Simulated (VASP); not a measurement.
# Be2SeO4 in VASP: notebook, part 2 of 2

VASP 6.6.1.

## 5. Relaxation of cell and atoms, PBE

This run uses another cell than the first one, of 11.19 Å³/atom.

Input file INCAR:

```
ALGO = Normal
EDIFF = 1E-7
EDIFFG = -0.08
ENCUT = 600
GGA = PE
GGA_COMPAT = F
IBRION = 2
ISIF = 3
ISMEAR = 0
LASPH = T
LCHARG = F
LREAL = F
LWAVE = F
NELM = 120
NELMIN = 4
NSW = 36
PREC = Accurate
SIGMA = 0.15
```

Input file KPOINTS:

```
k-points
0
Gamma
  3 3 4
```

Input file POSCAR:

```
Be2SeO4
1.0
    5.0989772300      0.0000000000      0.0000000000
    0.0000000000      5.0989772300      0.0000000000
    0.0000000000      0.0000000000      3.0127006000
Be Se O
2 1 4
Direct
    0.0000000000      0.5000000000      0.5000000000
    0.5000000000      0.0000000000      0.5000000000
    0.0000000000      0.0000000000      0.0000000000
    0.2350000000      0.2350000000      0.0000000000
    0.7650000000      0.2350000000      0.0000000000
    0.7650000000      0.7650000000      0.0000000000
    0.2350000000      0.7650000000      0.0000000000
```

Potentials or basis: VASP PAW PBE potentials, release 64 (Be, Se, O).

Launch:

```sh
$ cat potpaw_PBE.64/Be/POTCAR potpaw_PBE.64/Se/POTCAR potpaw_PBE.64/O/POTCAR > POTCAR
$ mpirun -np 1 vasp_std > vasp.out
```

OUTCAR:

```text
EDIFF = 1E-7
   EDIFFG = -0.08
   ENCUT = 600
   GGA = PE
   IBRION = 2
   ISIF = 3
   ISMEAR = 0
   LASPH = T
   LREAL = F
   NELM = 120
   NELMIN = 4
   NSW = 36
   PREC = Accurate

 ion  position               nearest neighbor table
   1  0.000  0.500  0.500-
   2  0.500  0.000  0.500-
   3  0.000  0.000  0.000-   4 1.69   5 1.69   6 1.69   7 1.69
   4  0.235  0.235  0.000-   3 1.69
   5  0.765  0.235  0.000-   3 1.69
   6  0.765  0.765  0.000-   3 1.69
   7  0.235  0.765  0.000-   3 1.69

  LATTYP: Found a simple tetragonal cell.
 ALAT       =     5.0989772300
 C/A-ratio  =     0.5908440976

  Lattice vectors:

 A1 = (   5.0989772300,   0.0000000000,   0.0000000000)
 A2 = (   0.0000000000,   5.0989772300,   0.0000000000)
 A3 = (   0.0000000000,   0.0000000000,   3.0127006000)

Analysis of symmetry for initial positions (statically):
=====================================================================
 Subroutine PRICEL returns:
 Original cell was already a primitive cell.

 Routine SETGRP: Setting up the symmetry group for a
 simple tetragonal supercell.

 Subroutine GETGRP returns: Found 16 space group operations
 (whereof 16 operations were pure point group operations)
 out of a pool of 16 trial point group operations.

The static configuration has the point symmetry D_4h.

Analysis of symmetry for dynamics (positions and initial velocities):
=====================================================================
 Subroutine PRICEL returns:
 Original cell was already a primitive cell.

 Routine SETGRP: Setting up the symmetry group for a
 simple tetragonal supercell.

 Subroutine GETGRP returns: Found 16 space group operations
 (whereof 16 operations were pure point group operations)
 out of a pool of 16 trial point group operations.

The dynamic configuration has the point symmetry D_4h.

 Subroutine INISYM returns: Found 16 space group operations
 (whereof 16 operations are pure point group operations),
[... 80 lines left out ...]
 SYSTEM =  unknown system
   PREC   = accura    normal or accurate (medium, high low for compatibility)
   ISTART =      0    job   : 0-new  1-cont  2-samecut
   ICHARG =      2    charge: 1-file 2-atom 10-const
   ISPIN  =      1    spin polarized calculation?
   LNONCOLLINEAR =      F non collinear calculations
   LSORBIT =      F    spin-orbit coupling
   LASPH  =      T    aspherical Exc in radial PAW
   ENCUT  =  600.0 eV  44.10 Ry    6.64 a.u.  10.18 10.18  6.02*2*pi/ulx,y,z
   NELM   =    120;   NELMIN=  4; NELMDL= -5     # of ELM steps
   EDIFF  = 0.1E-06   stopping-criterion for ELM
   LREAL  =      F    real-space projection
   EDIFFG = -.8E-01   stopping-criterion for IOM
   NSW    =     36    number of steps for IOM
   IBRION =      2    ionic relax: 0-MD 1-quasi-New 2-CG
   NFREE  =      1    steps in history (QN), initial steepest desc. (CG)
   ISIF   =      3    stress and relaxation
   ISYM   =      2    0-nonsym 1-usesym 2-fastsym
   POTIM  = 0.5000    time-step for ionic-motion
   TEBEG  =    0.0;   TEEND  =   0.0 temperature during run
   PSTRESS=    0.0 pullay stress
   NELECT =      34.0000    total number of electrons
   NUPDOWN=      -1.0000    fix difference up-down
   EMIN   =  10.00;   EMAX   =-10.00  energy-range for DOS
   EFERMI =   0.00;   METHOD = LEGACY
   ISMEAR =     0;   SIGMA  =   0.15  broadening in eV -4-tet -1-fermi 0-gaus
   EFERMI_NEDOS =   21; number of points for ismear=-14 and -15
   IALGO  =     38    algorithm
   IMIX   =      4    mixing-type and parameters
     AMIX     =   0.40;   BMIX     =  1.00
     AMIX_MAG =   1.60;   BMIX_MAG =  1.00
  volume/ion in A,a.u.               =      11.19        75.51
  Fermi-wavevector in a.u.,A,eV,Ry     =   1.239540  2.342390 20.904788  1.536459
  Thomas-Fermi vector in A             =   2.374019
   LORBIT       =      0    0 simple, 1 ext, 2 COOP (PROOUT), +10 PAW based schemes
   GGA     = PE    functional components
   LHFCALC =     F    Hartree Fock is set to
   AEXX    =    0.0000 exact exchange contribution
   IVDW    =     0    specifies the selected vdW correction
   LEPSILON=     F    determine dielectric tensor
   LRPA    =     F    only Hartree local field effects (RPA)
 conjugate gradient relaxation of ions
 non-spin polarized calculation
 Gauss-broadening in eV      SIGMA  =   0.15
  energy-cutoff  :      600.00
  volume of cell :       78.33
 maximum number of plane-waves:      2652
 NGX is ok and might be reduce to    42

--------------------------------------- Ionic step        1  -------------------------------------------

 number of electron      34.0000001 magnetization

 Free energy of the ion-electron system (eV)
  ---------------------------------------------------
  ext. energy  EPLUGINS =         0.00000000
  ---------------------------------------------------
  free energy    TOTEN  =       -31.79677286 eV

  energy without entropy =      -31.79408680  energy(sigma->0) =      -31.79542983

 E-fermi :   4.7363     XC(G=0):  -9.9272

 val. band max:        4.4975655646   @ k =   0.3333   0.3333   0.2500
 cond. band min:       4.9119939404   @ k =   0.0000   0.0000   0.2500
 fundamental gap:      0.4144283758
 Fermi energy:         4.7362912913
[... 764 lines left out ...]
--------------------------------------- Ionic step        9  -------------------------------------------

 number of electron      33.9999999 magnetization

 Free energy of the ion-electron system (eV)
  ---------------------------------------------------
  ext. energy  EPLUGINS =         0.00000000
  ---------------------------------------------------
  free energy    TOTEN  =       -34.30140307 eV

  energy without entropy =      -34.30140282  energy(sigma->0) =      -34.30140294

 E-fermi :   5.6315     XC(G=0): -10.8324

 val. band max:        5.1299431407   @ k =   0.3333   0.3333   0.0000
 cond. band min:       6.1023607327   @ k =   0.0000   0.0000   0.5000
 fundamental gap:      0.9724175920
 Fermi energy:         5.6315134084
[... 248 lines left out ...]
  FREE ENERGIE OF THE ION-ELECTRON SYSTEM (eV)
  ---------------------------------------------------
  free  energy   TOTEN  =       -34.3014030701 eV

  energy  without entropy=      -34.3014028154  energy(sigma->0) =      -34.30140294

 reached required accuracy - stopping structural energy minimisation
```

CONTCAR:

```text
Be2SeO4
   1.00000000000000
     5.0664507157649332    0.0000000000000000    0.0000000000000000
    -0.0000000000000000    5.0664507157649332    0.0000000000000000
    -0.0000000000000000   -0.0000000000000000    2.5754241414738792
  Be              Se              O
     2     1     4
Direct
     0.0000000000000000    0.5000000000000000    0.5000000000000000
     0.5000000000000000    0.0000000000000000    0.5000000000000000
     0.0000000000000000    0.0000000000000000    0.0000000000000000
     0.2516010076948280    0.2516010076948280    0.0000000000000000
     0.7483989923051719    0.2516010076948280    0.0000000000000000
     0.7483989923051719    0.7483989923051719    0.0000000000000000
     0.2516010076948280    0.7483989923051719    0.0000000000000000

  0.00000000E+00  0.00000000E+00  0.00000000E+00
  0.00000000E+00  0.00000000E+00  0.00000000E+00
  0.00000000E+00  0.00000000E+00  0.00000000E+00
  0.00000000E+00  0.00000000E+00  0.00000000E+00
  0.00000000E+00  0.00000000E+00  0.00000000E+00
  0.00000000E+00  0.00000000E+00  0.00000000E+00
  0.00000000E+00  0.00000000E+00  0.00000000E+00
```

Wall time 2.1 min (1 thread of Intel Xeon 8481C, shared host); peak memory 0.22 GiB.

What came out:

```
Free energy                           : -34.3014 eV
Relaxed volume                        : 9.44 Å³/atom
Relaxed cell                          : a = 5.066 Å, b = 5.066 Å, c = 2.575 Å, α = 90.00°, β = 90.00°, γ = 90.00°
Space group after relaxing (to 0.1 Å) : P4/mmm (No. 123)
Energy gained by relaxing             : 357.8 meV/atom
Ionic steps                           : 9
Pressure after relaxing               : -0.2 GPa
Largest force after relaxing          : 0.060 eV/Å
Band gap on the k mesh                : 0.97 eV (least direct gap 1.77 eV)
```

Forces on the atoms (eV/Å):
```
Be   0.000  0.000  0.000
Be   0.000  0.000  0.000
Se   0.000  0.000  0.000
O    0.043  0.043  0.000
O   -0.043  0.043  0.000
O   -0.043 -0.043  0.000
O    0.043 -0.043  0.000
```

Stress tensor (GPa, compression positive):
```
-0.24  0.00  0.00
 0.00 -0.24  0.00
 0.00  0.00 -0.11
```

The path:
```tsv
step	energy change (eV)	largest force (eV/Å)	pressure (GPa)	volume (Å³)
1	0.0000	4.3007	2.65	78.33
2	-0.4159	2.7489	-23.15	79.47
3	-1.5958	0.6933	-16.93	79.14
4	-2.4164	0.6842	-5.65	67.78
5	-2.4164	0.6841	-5.56	67.73
6	-2.3981	1.2432	6.82	64.73
7	-2.5009	0.1504	-0.22	66.26
8	-2.5009	0.1690	-0.10	66.23
9	-2.5046	0.0605	-0.20	66.11
```

Final structure:
```
Be Se O
1.0
     5.06645    0.00000    0.00000
     0.00000    5.06645    0.00000
     0.00000    0.00000    2.57542
Be Se O
2 1 4
Direct
  0.00000 0.50000 0.50000
  0.50000 0.00000 0.50000
  0.00000 0.00000 0.00000
  0.25160 0.25160 0.00000
  0.74840 0.25160 0.00000
  0.74840 0.74840 0.00000
  0.25160 0.74840 0.00000
```

Caveat: the k points lie up to 0.61 Å⁻¹ apart in the final cell; the volume moved by over 15 % at a fixed basis, so the end points are rough; the relaxation stopped at a loose force limit of 0.08 eV/Å, so its end isn't a converged minimum.

## 6. Single point, PBE

This run uses another cell than the first one, of 12.36 Å³/atom.

Input file INCAR:

```
  PREC = Accurate
  ENCUT = 600
  EDIFF = 1E-6
  ISMEAR = 0
  SIGMA = 0.15
  LREAL = F
  LASPH = T
  NELM = 120
  ALGO = Normal
  ISIF = 2
  LWAVE = F
  LCHARG = F
  GGA = PE
  NBANDS = 26
  GGA_COMPAT = F
```

Input file KPOINTS:

```
Automatic mesh
0
Gamma
  3 3 2
```

Input file POSCAR:

```
Be2SeO4
1.0
    4.2058521118      0.0000000000      0.0000000000
    0.0000000000      4.2058521118      0.0000000000
    0.0000000000      0.0000000000      4.8892817609
Be Se O
2 1 4
Direct
    0.0000000000      0.0000000000      0.2072171883
    0.0000000000      0.0000000000      0.7927828117
    0.5000000000      0.5000000000      0.5000000000
    0.0000000000      0.5000000000      0.5000226289
    0.5000000000      0.0000000000      0.4999773711
    0.0000000000      0.0000000000      0.5000000000
    0.5000000000      0.5000000000      0.0000000000
```

Potentials or basis: VASP PAW PBE potentials, release 64 (Be, Se, O).

Launch:

```sh
$ cat potpaw_PBE.64/Be/POTCAR potpaw_PBE.64/Se/POTCAR potpaw_PBE.64/O/POTCAR > POTCAR
$ mpirun -np 1 vasp_std > vasp.out
```

It took 18 s on 1 thread of Intel Xeon 8481C, shared host; peak memory 0.22 GiB.

It converged, with:

* Free energy: -29.8878 eV
* Pressure: -0.6 GPa
* Largest force: 0.064 eV/Å
* Band gap on the k mesh: zero (bands 17 and 18 overlap by 1.50 eV)

Forces in eV/Å, atoms in the order of the input:
```
Be   0.000  0.000  0.064
Be   0.000  0.000 -0.064
Se   0.000  0.000  0.000
O    0.000  0.000  0.000
O    0.000  0.000  0.000
O    0.000  0.000  0.000
O    0.000  0.000  0.000
```

Stress tensor (GPa, compression positive):
```
-0.50  0.00  0.00
 0.00 -0.50  0.00
 0.00  0.00 -0.84
```

Levels at points of the mesh, in eV from the Fermi level:
```tsv
k point	band 12	band 13	band 14	band 15	band 16	band 17	band 18	band 19	band 20	band 21
(0.00, 0.00, 0.00)	-2.23	-1.63	-1.33	-0.88	-0.88	1.04	1.04	3.52	5.59	5.59
(0.00, 0.00, 0.50)	-2.30	-1.09	-1.09	-1.04	-0.88	1.05	1.05	1.07	4.45	4.45
```

Caveat: the k points lie up to 0.64 Å⁻¹ apart, too coarse for converged energies and pressures of a metal.

## 7. Summary

```csv
task,cell,k mesh,gap on the mesh (eV),pressure (GPa),relaxed volume (Å³/atom),largest force (eV/Å)
single point,"a = 4.533, b = 4.533, c = 5.981 Å, 7 atoms, atomic positions A",3 × 3 × 2,none,0.1,-,0.01
single point,"a = 5.063, b = 5.063, c = 2.579 Å, 7 atoms, atomic positions B",3 × 3 × 4,0.98,0.1,-,0.13
relaxation of cell and atoms,"relaxed from a = 3.893, b = 3.893, c = 6.087 Å, 7 atoms, atomic positions C",3 × 3 × 2,none,0.0,17.18,0.01
relaxation of cell and atoms,"relaxed from a = 5.099, b = 5.099, c = 3.013 Å, 7 atoms, atomic positions D",3 × 3 × 4,0.97,-0.2,9.44,0.06
single point,"a = 4.206, b = 4.206, c = 4.889 Å, 7 atoms, atomic positions E",3 × 3 × 2,none,-0.6,-,0.06
```

Alike in all rows: level PBE; potentials or basis VASP PAW PBE potentials, release 64 (Be, Se, O); no spin polarisation; cutoff (eV) 600; smearing gaussian 0.15 eV.

Caveats: all runs use coarse meshes; semilocal functionals underestimate gaps, and a narrow one can read as zero (at least some runs); this functional lacks dispersion, which binds layers or chains, so the pressure and a relaxed spacing across them are unreliable (at least some runs); the volume moved by over 15 % at a fixed basis, so the end points are rough (at least some runs); the relaxation stopped at a loose force limit of 0.08 eV/Å, so its end isn't a converged minimum (at least some runs).

Total energies depend on the potentials used, so only differences within one code and one set of settings carry meaning.

The gap in the log of VASP goes by the Fermi energy; the results here count the filled bands.